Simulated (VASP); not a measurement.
Here is a VASP 6.6.1 calculation.

INCAR

```
  ALGO = Normal
  EDIFF = 1E-6
  ENCUT = 520
  GGA = PE
  ISIF = 2
  ISMEAR = 0
  ISYM = 0
  LASPH = T
  LCHARG = F
  LREAL = Auto
  LWAVE = F
  NBANDS = 81
  NELM = 60
  PREC = Accurate
  SIGMA = 0.1
```

File KPOINTS:

```
k-points
0
Gamma
  3 3 2
```

The input POSCAR:

```
AlGaAs2
1.0
    2.8634080094      2.8631047257      5.7460304820
   -2.8653629337     -2.8653965072      5.7481713234
    8.5959852549     -5.7323929236      2.8732228929
Al Ga As
5 5 10
Direct
    0.4001427109      0.9991405177      0.2002449665
    0.3006035799      0.4989452956      0.3997485655
    0.8001454027      0.9994083328      0.3997564260
    0.7000769800      0.4988584997      0.5995819688
    0.9000830019      0.4990949781      0.2003231328
    0.1999385534      0.9989633157      0.5999103086
    0.1000929401      0.4983562998      0.7999119547
    0.5994591110      0.9989643556      0.7998516268
    0.0000106306      0.9988946737     -0.0000566094
    0.4998821344      0.4987361242      0.9998544320
    0.5763114026      0.8732378935      0.5991606416
    0.4760465043      0.3743572856      0.7993354401
    0.9751875561      0.8738148993      0.7999982652
    0.3754852011      0.8742342379      0.0006056225
    0.7745684069      0.8735408401      0.2006586993
    0.6752863639      0.3739313656      0.3998411268
    0.1751179517      0.8734656582      0.3993279676
    0.0749343123      0.3746840061      0.5992055648
    0.8753430635      0.3744604351      0.0006949601
    0.2746468406      0.3735129485      0.2006410160
```

Potentials or basis: VASP PAW PBE potentials, release 64 (Al, Ga_d, As).

The run is started by

```console
$ cat potpaw_PBE.64/Al/POTCAR potpaw_PBE.64/Ga_d/POTCAR potpaw_PBE.64/As/POTCAR > POTCAR
$ mpirun -np 1 vasp_std > vasp.out
```

Q: Estimate the pressure.

A: 0.2 GPa.

Q: Predict the largest force.

A: 0.031 eV/Å.

Q: Estimate the band gap on the k mesh.

A: 0.89 eV, direct.

Stress tensor (GPa, compression positive):
```
0.23 0.02 0.01
0.02 0.24 0.02
0.01 0.02 0.01
```

A k mesh can miss the band edges. Expect the measured gap to be larger: semilocal functionals such as PBE lack the derivative discontinuity.

Timing: the PBE single point behind this (20 atoms in its input) needed 14 min (wall time) on one MPI rank of AMD EPYC 7R43 (Zen 3). The host was shared, so the time is rough.
